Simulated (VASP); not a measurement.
**NaSi16C16 (a cell with a defect): single point with PBE**

NaSi16C16 (a cell with a defect):

```
CELL_PARAMETERS angstrom
6.18792 0.00000 0.00000
-3.09396 5.35890 0.00000
0.00000 0.00000 10.12878
ATOMIC_POSITIONS crystal
Si 0.33714 0.17058 0.94670
Si 0.17129 0.34850 0.43358
Si 0.00840 0.00742 0.64808
Si 0.99896 0.00530 0.20196
Si 0.33623 0.67048 0.93656
Si 0.17157 0.83458 0.43364
Si 0.00180 0.50263 0.68427
Si 0.00095 0.50598 0.19398
Si 0.82681 0.18495 0.95295
Si 0.66619 0.33852 0.43803
Si 0.49830 0.00299 0.68702
Si 0.49773 0.00415 0.19067
Si 0.82063 0.63916 0.95472
Si 0.65619 0.83375 0.43458
Si 0.49659 0.49846 0.68619
Si 0.49697 0.50411 0.19162
C 0.32596 0.16317 0.74639
C 0.16728 0.34368 0.25164
C 0.00109 0.00540 0.47657
C 0.00057 0.00390 0.02289
C 0.33507 0.66857 0.75047
C 0.16754 0.83774 0.25124
C 0.00145 0.50538 0.49898
C 0.00950 0.50786 0.00873
C 0.83117 0.17632 0.74292
C 0.66457 0.33903 0.25108
C 0.49985 0.00475 0.50078
C 0.49586 0.00125 0.00429
C 0.82506 0.64917 0.74190
C 0.65933 0.83659 0.25098
C 0.49962 0.50375 0.50000
C 0.49287 0.49931 0.00577
Na 0.95136 0.97198 0.83837
```

```json
{
  "Program": "VASP 6.6.1",
  "Task": "single point",
  "Functional": "PBE",
  "Potentials or basis": "VASP PAW PBE potentials, release 64 (Si, C, Na_pv)",
  "Cutoff": "520 eV",
  "k mesh": "1 × 1 × 1, shifted",
  "Occupations": "fermi-dirac, width 0.01 eV",
  "Spin": "no spin polarisation",
  "Dipole correction": "no",
  "Charge": "1",
  "Further INCAR settings": "LREAL = Auto; ALGO = Normal; EDIFF = 1e-06; NBANDS = 90; NELECT = 134.0"
}
```

The largest force is 0.357 eV/Å.

Forces in eV/Å, atoms in the order of the input:
```
Si  -0.090  0.061 -0.046
Si   0.122 -0.063  0.002
Si  -0.023 -0.003 -0.096
Si  -0.093  0.073 -0.010
Si  -0.106  0.062  0.004
Si   0.125 -0.055 -0.016
Si   0.114 -0.060  0.010
Si  -0.102  0.079 -0.034
Si  -0.219  0.078  0.103
Si   0.105 -0.065 -0.004
Si   0.169 -0.009 -0.016
Si  -0.103  0.062 -0.009
Si  -0.057  0.047 -0.011
Si   0.127 -0.036 -0.004
Si   0.051 -0.105 -0.023
Si  -0.083  0.086  0.004
C   -0.141  0.162  0.067
C    0.158 -0.124  0.005
C   -0.116  0.037 -0.004
C   -0.028 -0.065  0.112
C   -0.173  0.037  0.007
C    0.186 -0.111  0.020
C   -0.097  0.023 -0.019
C    0.111 -0.140  0.049
C   -0.275  0.143 -0.176
C    0.173 -0.105  0.006
C   -0.093  0.041 -0.005
C    0.138 -0.005  0.024
C    0.008  0.088  0.048
C    0.179 -0.106 -0.008
C   -0.123  0.037  0.061
C    0.060 -0.043 -0.060
Na   0.095 -0.023  0.020
```

Levels at points of the mesh, in eV from the Fermi level:
```csv
k point,band 65,band 66,band 67,band 68,band 69,band 70
"(0.25, 0.25, 0.25)",-0.82,-0.64,-0.34,3.50,3.69,3.97
```

It took 7.8 min on 1 thread of Intel(R) Xeon(R) Platinum 8488C (Sapphire Rapids), with other jobs on the host, peak memory 0.47 GiB.

Caveat: the k points lie up to 0.59 Å⁻¹ apart; the cell carries a net charge on a neutralising background, which shifts energy and pressure; the cell is charged against a uniform background, so pressure and absolute levels hang on convention.
